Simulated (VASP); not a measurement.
Set up this calculation in VASP 6.6.1, as the native input.

* Task: single point
* Functional: PBEsol
* Potentials or basis: VASP PAW PBE potentials, release 64 (Rb_sv)
* Cutoff: 500 eV
* k mesh: 10 × 10 × 10
* Occupations: fermi-dirac, width 0.05 eV
* Spin: no spin polarisation
* Dipole correction: no
* Further INCAR settings: ALGO = Normal; EDIFF = 1e-06; NBANDS = 10

The structure of Rb lies in POSCAR:

```
Rb
1.0
   -2.8000000000      2.8000000000      2.8000000000
    2.8000000000     -2.8000000000      2.8000000000
    2.8000000000      2.8000000000     -2.8000000000
Rb
1
Direct
    0.0000000000      0.0000000000      0.0000000000
```

These files were run (other wordings do the same):

INCAR

```
SYSTEM = Rb
ALGO = Normal
EDIFF = 1E-6
ENCUT = 500
GGA = PS
GGA_COMPAT = .False.
ISIF = 2
ISMEAR = -1
LASPH = .True.
LCHARG = .False.
LREAL = .False.
LWAVE = .False.
NBANDS = 10
NELM = 120
PREC = Accurate
SIGMA = 0.05
```

KPOINTS

```
k-points
0
Gamma
  10 10 10
  0 0 0
```

Potentials or basis: VASP PAW PBE potentials, release 64 (Rb_sv).

Launch:

```bash
$ cat potpaw_PBE.64/Rb_sv/POTCAR > POTCAR
$ mpirun -np 1 vasp_std > vasp.out
```

Results of the run:

```yaml
Pressure: 0.0 GPa
Band_gap_on_the_k_mesh: zero (an odd number of electrons rules out a gap without spin polarisation)
```

Caveat: the PAW data sets were made with another functional, which shifts forces and pressure a little.

It took 24 s on 1 thread of Intel Xeon 8481C (shared host), peak memory 0.21 GiB.
